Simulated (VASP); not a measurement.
SnC3: single point with r2SCAN

The system is SnC3.

```
C Sn
1.0
     1.56695    0.90468    5.17135
    -1.56695    0.90468    5.17135
     0.00000   -1.80936    5.17135
C Sn
3 1
Direct
  0.01426 0.01426 0.01426
  0.47755 0.47755 0.47755
  0.38333 0.38333 0.38333
  0.87486 0.87486 0.87486
```

```
Program             : VASP 6.6.1
Task                : single point
Functional          : r2SCAN
Potentials or basis : VASP PAW PBE potentials, release 64 (C, Sn_d)
Cutoff              : 520 eV
k mesh              : 8 × 8 × 8
Occupations         : fermi-dirac, width 0.02 eV
Spin                : no spin polarisation
```

```json
{"Pressure": "0.4 GPa", "Largest force": "0.054 eV/Å", "Band gap on the k mesh": "zero (bands 13 and 14 overlap by 0.01 eV)"}
```

Forces in eV/Å, atoms in the order of the input:
```
C    0.000  0.000  0.006
C    0.000  0.000  0.054
C    0.000  0.000 -0.046
Sn   0.000  0.000 -0.014
```

Levels at points of the mesh, in eV from the Fermi level:
```
           k point  band 10  band 11  band 12  band 13  band 14  band 15  band 16  band 17
(0.00, 0.00, 0.00)    -3.87    -2.60    -0.06     0.02     0.02     2.19     3.65     3.65
(0.50, 0.00, 0.00)    -7.34    -5.55    -5.40    -2.36     1.33     3.61     5.03     6.17
(0.50, 0.50, 0.00)    -6.02    -5.75    -2.69    -1.43     0.56     1.22     3.50     4.88
(0.50, 0.50, 0.50)    -3.72    -3.72    -0.53    -0.53     0.15     3.01     4.13     4.13
```

Run time: 17 min on 1 thread of AMD EPYC 7R43 64-Core Processor (Zen 3), with other jobs on the host, peak memory 0.26 GiB.

Caveat: semilocal functionals underestimate gaps, and a narrow one can read as zero; the PAW data sets were made with another functional, which shifts forces and pressure a little; spin-orbit coupling is left out, which moves the levels of the heavy elements.
